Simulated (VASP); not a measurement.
The system is H2, in a box.

```
H
1.0
    12.00000    0.00000    0.00000
     0.00000   12.30000    0.00000
     0.00000    0.00000   12.60000
H
2
Direct
  0.50000 0.50000 0.47058
  0.50000 0.50000 0.52942
```

Base run:

```yaml
Program: VASP 6.6.1
Functional: r2SCAN50
Potentials_or_basis: VASP PAW PBE potentials, release 64 (H)
Cutoff: 440 eV
k_mesh: 1 × 1 × 1
Occupations: fermi-dirac, width 0.01 eV
Spin: no spin polarisation
```

Its results: gap between the frontier levels 13.76 eV; largest force 0.173 eV/Å.

Task: The run is repeated on the same cell with these changes: functional from r2SCAN50 to r2SCANh; cutoff from 440 eV to 520 eV; share of exact exchange from 0.5 to 0.1. What comes out?

Result: Gap between the frontier levels 11.37 eV; largest force 0.041 eV/Å.

Caveats: the PAW data sets were made with another functional, which shifts forces and pressure a little.

Of two timed runs behind this (inputs of 2 atoms), the shorter took 3.1 min of wall time and the longer 6.3 min, on one MPI rank of Intel Xeon 8481C or Intel Xeon Platinum 8259CL (Skylake/Cascade Lake). The hosts were shared, so the times are rough.
